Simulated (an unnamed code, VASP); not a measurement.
**One calculation of W4S, two programs**

```
CELL_PARAMETERS angstrom
5.16651 0.00000 0.00000
-2.58326 4.47433 0.00000
0.00000 0.00000 7.93851
ATOMIC_POSITIONS crystal
W 0.00000 0.00000 0.35978
W 0.00000 0.00000 0.64022
W 0.33333 0.66667 0.00000
W 0.66667 0.33333 0.00000
S 0.00000 0.00000 0.50000
```

Alike in both runs: task single point; functional PBE; k mesh 6 × 6 × 2; occupations gaussian, width 0.1 eV; collinear spin.

|  | VASP | unnamed code |
| --- | --- | --- |
| version | VASP 6.6.1 | unnamed code |
| potentials or method | VASP PAW PBE potentials, release 64 (W_sv, S) | scalar-relativistic, plane waves, PAW |
| plane-wave cutoff (eV) | 520 | 420 |
| valence electrons in the cell | 62 | 62 |

|  | VASP | unnamed code | unnamed code less VASP |
| --- | --- | --- | --- |
| gap on the k mesh at the Fermi level (eV) | none | none | - |
| rms of the force components (eV/Å) | 98.391 | 124.006 | +25.6148 |
| net moment per atom (μB) | 0.58 | 0.36 | -0.219 |
| size of the moment on the site where the two differ most (μB) | 0.97 | 0.69 | -0.287 |

The net moments are unlike, so the other rows may belong to different states. Site moments also hang on the region over which each program counts them. Atom by atom the forces differ by 25.615 eV/Å (rms over components). A gap of «none» marks a metal or a gap that the smearing closes. The unnamed code's warnings: no starting moments.

The k mesh is coarse, so the values compare programs but aren't converged. Spin-orbit coupling is off throughout.

Run times:

- unnamed code: 14 s of wall time on 1 thread of an Intel Xeon 6985P-C (Granite Rapids), started by `dft run input.yaml --threads 1 --pin off --max-ram 2560MiB --backend cpu --events-out ev --progress --plain --runs-dir out`.

Each run was timed once on a host shared with other jobs, which can slow it. A time includes anything else that the run computed. The unnamed code was a development build.
